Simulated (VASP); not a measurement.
Wanted: the native input for a VASP 6.6.1 run.

```yaml
Task: single point
Functional: PBEsol
Potentials_or_basis: VASP PAW PBE potentials, release 64 (Bi_d, Te)
Cutoff: 500 eV
k_mesh: 9 × 9 × 9
Occupations: gaussian, width 0.01 eV
Spin: no spin polarisation
Dipole_correction: no
Second_try: timeout
Further_INCAR_settings: ALGO = Normal; EDIFF = 1e-06; NBANDS = 32
```

The structure of Bi2Te3 lies in POSCAR:

```
Bi2Te3
1.0
    2.1911535749      1.2650631063     10.0979874700
   -2.1911535749      1.2650631063     10.0979874700
    0.0000000000     -2.5301262126     10.0979874700
Bi Te
2 3
Direct
    0.3998739474      0.3998739474      0.3998739474
    0.6001260526      0.6001260526      0.6001260526
    0.0000000000      0.0000000000      0.0000000000
    0.2099472617      0.2099472617      0.2099472617
    0.7900527383      0.7900527383      0.7900527383
```

These files were run (other wordings do the same):

INCAR

```
  ALGO = Normal
  EDIFF = 1E-6
  ENCUT = 500
  GGA = PS
  GGA_COMPAT = F
  ISIF = 2
  ISMEAR = 0
  KPAR = 8
  LASPH = T
  LCHARG = F
  LREAL = F
  LWAVE = F
  NBANDS = 32
  NELM = 120
  PREC = Accurate
  SIGMA = 0.01
```

KPOINTS

```
k-points
0
Gamma
  9 9 9
```

Potentials or basis: VASP PAW PBE potentials, release 64 (Bi_d, Te).

The run is started by

```bash
$ cat potpaw_PBE.64/Bi_d/POTCAR potpaw_PBE.64/Te/POTCAR > POTCAR
$ mpirun -np 8 vasp_std > vasp.out
```

It gave:

| Property | Result |
| --- | --- |
| Pressure | 0.0 GPa |
| Largest force | 0.018 eV/Å |
| Band gap on the k mesh | 0.20 eV |

Caveat: the PAW data sets were made with another functional, which shifts forces and pressure a little; spin-orbit coupling is left out, which moves the levels of the heavy elements.

Run time: 7.8 min on 8 MPI ranks on Intel(R) Xeon(R) Platinum 8488C (Sapphire Rapids), with other jobs on the host, peak memory 1.2 GiB a rank.
